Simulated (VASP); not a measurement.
# Zr2Cl (F-43m) in VASP: relaxation of cell and atoms with PBE

Aim: the relaxation of cell and atoms of Zr2Cl with PBE.

Everything below comes from runs of VASP 6.6.1. Logs are shortened: lines on timing, memory, paths and dates and some standing lists are left out, and cuts for length are marked.

## (1) The cell of the first run

The structure is cubic, space group F-43m (No. 216). The conventional cell has a = 6.141 Å, b = 6.141 Å, c = 6.141 Å, α = 90.00°, β = 90.00°, γ = 90.00°. Zr (site symmetry -43m) has 4 Zr at 2.66 Å and 4 Cl at 2.66 Å within 3.5 Å. Zr (site symmetry -43m) has 4 Zr at 2.66 Å and 6 Cl at 3.07 Å within 3.5 Å. Within 3.5 Å of Cl (site symmetry -43m) lie 10 Zr at 2.66 to 3.07 Å.

The cell was generated, and may not be a known phase.

## (2) Relaxation of cell and atoms, PBE

Input file INCAR:

```
SYSTEM = Zr2Cl
PREC     = Accurate       ! precision mode
ENCUT    = 500            ! plane-wave cutoff, eV
EDIFF    = 1E-7           ! SCF threshold, eV
ISMEAR   = 0              ! smearing method
SIGMA    = 0.2            ! smearing width, eV
LREAL    = .False.        ! projectors in reciprocal space
LASPH    = .True.         ! aspherical terms in the spheres
NELM     = 120            ! most SCF steps
ALGO     = Normal         ! electronic algorithm
ISIF     = 3              ! what is computed and relaxed
LWAVE    = .False.        ! write WAVECAR
LCHARG   = .False.        ! write CHGCAR
GGA      = PE             ! functional
IBRION   = 2              ! ionic algorithm
NSW      = 36             ! ionic steps
EDIFFG   = -0.08          ! ionic threshold
GGA_COMPAT= .False.      
NELMIN   = 4
```

Input file KPOINTS:

```
Automatic mesh
0
Gamma
  6 6 6
  0 0 0
```

Input file POSCAR:

```
Zr2Cl
1.0
    0.0000000000      3.0703798700      3.0703798700
    3.0703798700      0.0000000000      3.0703798700
    3.0703798700      3.0703798700      0.0000000000
Zr Cl
2 1
Direct
    0.7500000000      0.7500000000      0.7500000000
    0.5000000000      0.5000000000      0.5000000000
    0.0000000000      0.0000000000      0.0000000000
```

Potentials or basis: VASP PAW PBE potentials, release 64 (Zr_sv, Cl).

Command:

```sh
cat potpaw_PBE.64/Zr_sv/POTCAR potpaw_PBE.64/Cl/POTCAR > POTCAR
mpirun -np 1 vasp_std > vasp.out
```

OUTCAR:

```text
SYSTEM = Zr2Cl
   PREC = Accurate
   ENCUT = 500
   EDIFF = 1E-7
   ISMEAR = 0
   LREAL = .False.
   LASPH = .True.
   NELM = 120
   ISIF = 3
   GGA = PE
   IBRION = 2
   NSW = 36
   EDIFFG = -0.08
   NELMIN = 4

 ion  position               nearest neighbor table
   1  0.750  0.750  0.750-   2 2.66   2 2.66   2 2.66   2 2.66   3 2.66   3 2.66   3 2.66   3 2.66

   2  0.500  0.500  0.500-   1 2.66   1 2.66   1 2.66   1 2.66   3 3.07   3 3.07   3 3.07   3 3.07
                             3 3.07   3 3.07
   3  0.000  0.000  0.000-   1 2.66   1 2.66   1 2.66   1 2.66   2 3.07   2 3.07   2 3.07   2 3.07
                             2 3.07   2 3.07

  LATTYP: Found a face centered cubic cell.
 ALAT       =     6.1407597400

  Lattice vectors:

 A1 = (   0.0000000000,   3.0703798700,   3.0703798700)
 A2 = (   3.0703798700,   0.0000000000,   3.0703798700)
 A3 = (   3.0703798700,   3.0703798700,   0.0000000000)

Analysis of symmetry for initial positions (statically):
=====================================================================
 Subroutine PRICEL returns:
 Original cell was already a primitive cell.

 Routine SETGRP: Setting up the symmetry group for a
 face centered cubic supercell.

 Subroutine GETGRP returns: Found 24 space group operations
 (whereof 24 operations were pure point group operations)
 out of a pool of 48 trial point group operations.

The static configuration has the point symmetry T_d .

Analysis of symmetry for dynamics (positions and initial velocities):
=====================================================================
 Subroutine PRICEL returns:
 Original cell was already a primitive cell.

 Routine SETGRP: Setting up the symmetry group for a
 face centered cubic supercell.

 Subroutine GETGRP returns: Found 24 space group operations
 (whereof 24 operations were pure point group operations)
 out of a pool of 48 trial point group operations.

The dynamic configuration has the point symmetry T_d .

 Subroutine INISYM returns: Found 24 space group operations
 (whereof 24 operations are pure point group operations),
 and found     1 'primitive' translations

----------------------------------------------------------------------------------------

                                     Primitive cell

  volume of cell :      57.8904

  direct lattice vectors                    reciprocal lattice vectors
     0.000000000  3.070379870  3.070379870    -0.162846300  0.162846300  0.162846300
     3.070379870  0.000000000  3.070379870     0.162846300 -0.162846300  0.162846300
     3.070379870  3.070379870  0.000000000     0.162846300  0.162846300 -0.162846300

  length of vectors
     4.342172854  4.342172854  4.342172854     0.282058065  0.282058065  0.282058065

  position of ions in fractional coordinates (direct lattice)
     0.750000000  0.750000000  0.750000000
     0.500000000  0.500000000  0.500000000
     0.000000000  0.000000000  0.000000000

  ion indices of the primitive-cell ions
   primitive index   ion index
                 1           1
                 2           2
                 3           3

----------------------------------------------------------------------------------------

 KPOINTS: Automatic mesh

Automatic generation of k-mesh.
 Grid dimensions read from file:
 generate k-points for:    6    6    6

 Generating k-lattice:

  Cartesian coordinates                     Fractional coordinates (reciprocal lattice)
    -0.027141050  0.027141050  0.027141050     0.166666667  0.000000000  0.000000000
     0.027141050 -0.027141050  0.027141050     0.000000000  0.166666667  0.000000000
     0.027141050  0.027141050 -0.027141050     0.000000000  0.000000000  0.166666667

[... 63 lines left out ...]
   EFERMI_NEDOS =   21; number of points for ismear=-14 and -15
   IALGO  =     38    algorithm
   IMIX   =      4    mixing-type and parameters
     AMIX     =   0.40;   BMIX     =  1.00
     AMIX_MAG =   1.60;   BMIX_MAG =  1.00
  volume/ion in A,a.u.               =      19.30       130.22
  Fermi-wavevector in a.u.,A,eV,Ry     =   1.329413  2.512226 24.046109  1.767339
  Thomas-Fermi vector in A             =   2.458577
   LORBIT       =      0    0 simple, 1 ext, 2 COOP (PROOUT), +10 PAW based schemes
   GGA     = PE    functional components
   LHFCALC =     F    Hartree Fock is set to
   AEXX    =    0.0000 exact exchange contribution
   IVDW    =     0    specifies the selected vdW correction
   LEPSILON=     F    determine dielectric tensor
   LRPA    =     F    only Hartree local field effects (RPA)
 conjugate gradient relaxation of ions
 non-spin polarized calculation
 Gauss-broadening in eV      SIGMA  =   0.20
  energy-cutoff  :      500.00
  volume of cell :       57.89
 maximum number of plane-waves:      1484
   NGX = 15   NGY = 15   NGZ = 15

--------------------------------------- Ionic step        1  -------------------------------------------

 number of electron      31.0000002 magnetization

 Free energy of the ion-electron system (eV)
  ---------------------------------------------------
  ext. energy  EPLUGINS =         0.00000000
  ---------------------------------------------------
  free energy    TOTEN  =       -15.26136076 eV

  energy without entropy =      -15.17053242  energy(sigma->0) =      -15.21594659

 E-fermi :   9.8364     XC(G=0): -11.1827

 val. band max:        9.8335169217   @ k =   0.1667   0.1667   0.0000
 cond. band min:       9.9191284142   @ k =   0.5000   0.3333   0.1667
 fundamental gap:      0.0856114925
 Fermi energy:         9.8364364697

 k-point     1 :       0.0000    0.0000    0.0000
  band No.  band energies     occupation
      1     -38.8822      2.00000
      2     -38.0742      2.00000
      3     -17.3299      2.00000
      4     -17.3299      2.00000
      5     -17.3299      2.00000
      6     -16.1546      2.00000
[... 329 lines left out ...]
      6     -16.6401      2.00000
[... 11 lines left out ...]
     18      11.1183      0.00000
     19      11.7602      0.00000

------------------------ aborting loop because EDIFF is reached ----------------------------------------

  FORCE on cell =-STRESS in cart. coord.  units (eV):
  Direction    XX          YY          ZZ          XY          YZ          ZX
  --------------------------------------------------------------------------------------
  -------------------------------------------------------------------------------------
  Total        5.8169184      5.8169184      5.8169184      0.0000000     -0.0000000     -0.0000000
  in kB      160.9893810    160.9893810    160.9893810      0.0000000     -0.0000000     -0.0000000
  external PRESSURE =     160.9893810 kB  Pullay stress =       0.0000000 kB

 VOLUME and BASIS-vectors are now :
 -----------------------------------------------------------------------------
  energy-cutoff  :      500.00
  volume of cell :       57.89
      direct lattice vectors                 reciprocal lattice vectors
     0.000000000  3.070379870  3.070379870    -0.162846300  0.162846300  0.162846300
     3.070379870  0.000000000  3.070379870     0.162846300 -0.162846300  0.162846300
     3.070379870  3.070379870  0.000000000     0.162846300  0.162846300 -0.162846300

 POSITION                                       TOTAL-FORCE (eV/Angst)
 -----------------------------------------------------------------------------------
      4.60557      4.60557      4.60557         0.000000      0.000000      0.000000
      3.07038      3.07038      3.07038        -0.000000      0.000000      0.000000
      0.00000      0.00000      0.00000        -0.000000     -0.000000     -0.000000
 -----------------------------------------------------------------------------------
    total drift:                                0.000000      0.000000      0.000000

  FREE ENERGIE OF THE ION-ELECTRON SYSTEM (eV)
  ---------------------------------------------------
  free  energy   TOTEN  =       -15.2613607607 eV

  energy  without entropy=      -15.1705324208  energy(sigma->0) =      -15.21594659

--------------------------------------- Ionic step        2  -------------------------------------------

 number of electron      31.0000000 magnetization

 Free energy of the ion-electron system (eV)
  ---------------------------------------------------
  ext. energy  EPLUGINS =         0.00000000
  ---------------------------------------------------
  free energy    TOTEN  =       -15.94493335 eV

  energy without entropy =      -15.78709064  energy(sigma->0) =      -15.86601200

 E-fermi :   6.8013     XC(G=0):  -9.9254

 val. band max:        6.7935537994   @ k =   0.5000   0.5000   0.0000
 cond. band min:       6.8039696579   @ k =  -0.3333   0.3333   0.1667
 fundamental gap:      0.0104158585
 Fermi energy:         6.8013063136

 k-point     1 :       0.0000    0.0000    0.0000
  band No.  band energies     occupation
      1     -42.0502      2.00000
      2     -41.7387      2.00000
      3     -20.3061      2.00000
      4     -20.3061      2.00000
      5     -20.3061      2.00000
      6     -19.7098      2.00000
[... 329 lines left out ...]
      6     -19.9741      2.00000
[... 11 lines left out ...]
     18       7.8726      0.00000
     19       8.4037      0.00000

------------------------ aborting loop because EDIFF is reached ----------------------------------------

  FORCE on cell =-STRESS in cart. coord.  units (eV):
  Direction    XX          YY          ZZ          XY          YZ          ZX
  --------------------------------------------------------------------------------------
  -------------------------------------------------------------------------------------
  Total       -0.0255205     -0.0255205     -0.0255205      0.0000000     -0.0000000      0.0000000
  in kB       -0.5401175     -0.5401175     -0.5401175      0.0000000     -0.0000000      0.0000000
  external PRESSURE =      -0.5401175 kB  Pullay stress =       0.0000000 kB

 VOLUME and BASIS-vectors are now :
 -----------------------------------------------------------------------------
  energy-cutoff  :      500.00
  volume of cell :       75.70
      direct lattice vectors                 reciprocal lattice vectors
     0.000000000  3.357586871  3.357586871    -0.148916475  0.148916475  0.148916475
     3.357586871 -0.000000000  3.357586871     0.148916475 -0.148916475  0.148916475
     3.357586871  3.357586871 -0.000000000     0.148916475  0.148916475 -0.148916475

 POSITION                                       TOTAL-FORCE (eV/Angst)
 -----------------------------------------------------------------------------------
      5.03638      5.03638      5.03638        -0.000000     -0.000000     -0.000000
      3.35759      3.35759      3.35759         0.000000      0.000000      0.000000
      6.71517      6.71517      6.71517        -0.000000     -0.000000     -0.000000
 -----------------------------------------------------------------------------------
    total drift:                                0.000000      0.000000      0.000000

  FREE ENERGIE OF THE ION-ELECTRON SYSTEM (eV)
  ---------------------------------------------------
  free  energy   TOTEN  =       -15.9449333531 eV

  energy  without entropy=      -15.7870906429  energy(sigma->0) =      -15.86601200

 reached required accuracy - stopping structural energy minimisation
```

It took 31 s on 1 thread of Intel Xeon (Emerald Rapids), shared host; peak memory 0.18 GiB.

What came out:

```
Free energy                           : -15.9449 eV
Relaxed volume                        : 25.23 Å³/atom
Relaxed cell                          : a = 4.748 Å, b = 4.748 Å, c = 4.748 Å, α = 60.00°, β = 60.00°, γ = 60.00°
Space group after relaxing (to 0.1 Å) : F-43m (No. 216)
Energy gained by relaxing             : 227.9 meV/atom
Ionic steps                           : 2
Pressure after relaxing               : -0.1 GPa
Band gap on the k mesh                : zero (an odd number of electrons rules out a gap without spin polarisation)
```

Step by step:
| step | energy change (eV) | largest force (eV/Å) | pressure (GPa) | volume (Å³) |
| --- | --- | --- | --- | --- |
| 1 | 0.0000 | 0.0000 | 16.10 | 57.89 |
| 2 | -0.6836 | 0.0000 | -0.05 | 75.70 |

Final structure:
```cif
data_structure
_symmetry_space_group_name_H-M 'P 1'
_symmetry_Int_Tables_number 1
_cell_length_a 4.7483
_cell_length_b 4.7483
_cell_length_c 4.7483
_cell_angle_alpha 60.000
_cell_angle_beta 60.000
_cell_angle_gamma 60.000
_cell_volume 75.70
loop_
_atom_site_label
_atom_site_type_symbol
_atom_site_fract_x
_atom_site_fract_y
_atom_site_fract_z
_atom_site_occupancy
Zr1 Zr 0.75000 0.75000 0.75000 1
Zr2 Zr 0.50000 0.50000 0.50000 1
Cl1 Cl 0.00000 0.00000 0.00000 1
```

Caveat: the volume moved by over 15 % at a fixed basis, so the end points are rough.
